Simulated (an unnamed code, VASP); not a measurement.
# Two plane-wave programs on Ta2N

Contents of INCAR:

```
ALGO = Normal
EDIFF = 1E-6
ENCUT = 700
GGA = CA
GGA_COMPAT = F
ISIF = 2
ISMEAR = 0
LASPH = T
LCHARG = F
LREAL = F
LWAVE = F
NBANDS = 22
NELM = 120
PREC = Accurate
SIGMA = 0.15
```

Contents of KPOINTS:

```
k-points
0
Gamma
  18 18 10
```

Contents of POSCAR:

```
Ta2N
1.0
    3.0888235714      0.0000000000      0.0000000000
   -1.5444117857      2.6749996806      0.0000000000
    0.0000000000      0.0000000000      4.8293503278
Ta N
2 1
Direct
    0.6666666667      0.3333333333      0.7466885012
    0.3333333333      0.6666666667      0.2533114988
    0.0000000000      0.0000000000      0.0000000000
```

Input for the unnamed code:

```yaml
crystal:
  lattice:
    - [3.0888235714, 0.0, 0.0]
    - [-1.5444117857, 2.6749996806, 0.0]
    - [0.0, 0.0, 4.8293503278]
  atoms:
    - { symbol: Ta, position: [0.6666666667, 0.3333333333, 0.7466885012] }
    - { symbol: Ta, position: [0.3333333333, 0.6666666667, 0.2533114988] }
    - { symbol: "N", position: [0.0, 0.0, 0.0] }
basis:
  ecutwfc: 520.0
kpoints:
  mp_grid: { grid: [18, 18, 10] }
hamiltonian:
  xc: lda
  pseudopotentials: { kind: paw, paw: { folder: soft_1 } }
scf:
  occupations: { method: gaussian, width: 0.15 }
output:
  forces: true
  stress: true
  eigenvalues: true
```

Alike in both runs: task single point; functional LDA; k mesh 18 × 18 × 10; occupations gaussian, width 0.15 eV; no spin polarisation.

```csv
,VASP,unnamed code
version,VASP 6.6.1,unnamed code
potentials or method,"VASP PAW LDA potentials, release 64 (Ta_sv_GW, N)","scalar-relativistic, plane waves, PAW"
plane-wave cutoff (eV),700,520
valence electrons in the cell,31,31
```

|  | VASP | unnamed code | unnamed code less VASP |
| --- | --- | --- | --- |
| gap on the k mesh at the Fermi level (eV) | none | none | - |
| pressure (GPa) | -7.0 | -7.8 | -0.81 |
| traceless stress, the component that is largest in VASP (GPa) | -0.17 | -0.05 | +0.120 |
| rms of the force components (eV/Å) | 0.061 | 0.077 | +0.0157 |

The unnamed code warns that its potentials were made for another functional, while VASP's fit it. LDA's correlation is that of Perdew and Zunger in VASP and of Perdew and Wang (1992) in the unnamed code. Atom by atom the forces differ by 0.016 eV/Å (rms over components). A gap of «none» marks a metal or a gap that the smearing closes.

Spin-orbit coupling is off throughout.

Time and hardware:

|  | unnamed code | VASP |
| --- | --- | --- |
| wall time | 14 s | not given |
| run on | 2 threads | 1 core |
| processor | Arm Neoverse N1 | Intel Xeon Platinum 8375C (Ice Lake) |
| launch command | `dft run input.yaml --threads 2 --pin off --max-ram 4096MiB --backend cpu --events-out ev --progress --plain --runs-dir out` | `mpirun -np 1 vasp_std > vasp.out` |

Each time is that of a single run on a host shared with other jobs, which can slow it. A run may also have computed things that aren't shown. The unnamed code was a development build.
